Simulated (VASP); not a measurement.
Se, 1 atom in the cell. The structure is cubic, space group Im-3m (No. 229). Conventional cell: a = 3.418 Å, b = 3.418 Å, c = 3.418 Å, α = 90.00°, β = 90.00°, γ = 90.00°. Se (site symmetry m-3m) has 14 Se at 2.96 to 3.42 Å within 3.9 Å. This isn't the form of Se at room conditions, which is trigonal, of chains.

```yaml
Program: VASP 6.6.1
Task: single point
Functional: PBE
Potentials_or_basis: VASP PAW PBE potentials, release 64 (Se)
Cutoff: 520 eV
k_mesh: 16 × 16 × 16
Occupations: fermi-dirac, width 0.1 eV
Spin: no spin polarisation
Dipole_correction: no
Further_INCAR_settings: ALGO = Normal; EDIFF = 1e-07; NBANDS = 9
```

Potentials or basis: VASP PAW PBE potentials, release 64 (Se).

Command:

```bash
$ cat potpaw_PBE.64/Se/POTCAR > POTCAR
$ mpirun -np 1 vasp_std > vasp.out
```

Hardware: 1 thread of Intel Xeon 8481C (shared host).

Q: Estimate the wall time of this run.

A: Wall time 6.5 s on 1 thread of Intel Xeon 8481C, on a shared host, peak memory 0.15 GiB. Counts: scf iterations 10, k points 145.
